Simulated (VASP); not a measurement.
# Ba: relaxation of cell and atoms with PBE

Crystal: Ba.

```
CELL_PARAMETERS angstrom
4.28245 0.00000 0.00000
-2.14122 3.70871 0.00000
0.00000 0.00000 3.97323
ATOMIC_POSITIONS crystal
Ba 0.00000 0.00000 0.50000
```

The cell was generated, and may not be a known phase.

| Item | Value |
| --- | --- |
| Program | VASP 6.6.1 |
| Task | relaxation of cell and atoms |
| Functional | PBE |
| Potentials or basis | VASP PAW PBE potentials, release 64 (Ba_sv) |
| Cutoff | 600 eV |
| k mesh | 18 × 18 × 14 |
| Occupations | gaussian, width 0.1 eV |
| Spin | no spin polarisation |
| Dipole correction | no |
| Further INCAR settings | ALGO = Fast; EDIFF = 1e-06; IBRION = 2; EDIFFG = -0.01; NSW = 100; ISIF = 3 |

```yaml
Relaxed_volume: 63.01 Å³/atom
Relaxed_cell: a = 4.282 Å, b = 4.282 Å, c = 3.968 Å, α = 90.00°, β = 90.00°, γ = 120.00°
Space_group_after_relaxing_to_0.1_Å: P6/mmm (No. 191)
Energy_gained_by_relaxing: 0.0 meV/atom
Ionic_steps: 2
Pressure_after_relaxing: 0.0 GPa
Band_gap_on_the_k_mesh: zero (bands 5 and 6 overlap by 0.67 eV)
```

Final structure:
```cif
data_structure
_symmetry_space_group_name_H-M 'P 1'
_symmetry_Int_Tables_number 1
_cell_length_a 4.2821
_cell_length_b 4.2821
_cell_length_c 3.9680
_cell_angle_alpha 90.000
_cell_angle_beta 90.000
_cell_angle_gamma 120.000
_cell_volume 63.01
loop_
_atom_site_label
_atom_site_type_symbol
_atom_site_fract_x
_atom_site_fract_y
_atom_site_fract_z
_atom_site_occupancy
Ba1 Ba 0.00000 0.00000 0.50000 1
```

Levels at points of the mesh, in eV from the Fermi level:
| k point | band 2 | band 3 | band 4 | band 5 | band 6 | band 7 | band 8 | band 9 |
| --- | --- | --- | --- | --- | --- | --- | --- | --- |
| (0.00, 0.00, 0.00) | -14.06 | -14.06 | -14.00 | -2.73 | 0.09 | 1.68 | 1.68 | 4.77 |
| (0.50, 0.00, 0.00) | -14.57 | -14.18 | -13.94 | -0.97 | 0.43 | 0.98 | 2.74 | 4.32 |
| (0.00, 0.00, 0.50) | -14.68 | -13.99 | -13.99 | -0.89 | 0.61 | 2.22 | 2.22 | 2.67 |
| (0.50, 0.00, 0.50) | -14.58 | -14.47 | -14.11 | -0.85 | 0.14 | 1.87 | 3.31 | 3.62 |

Run time: 3.5 min on 1 thread of Oxide Virtual Turin-like Processor, with other jobs on the host, peak memory 0.35 GiB.

Caveat: spin-orbit coupling is left out, which moves the levels of the heavy elements.
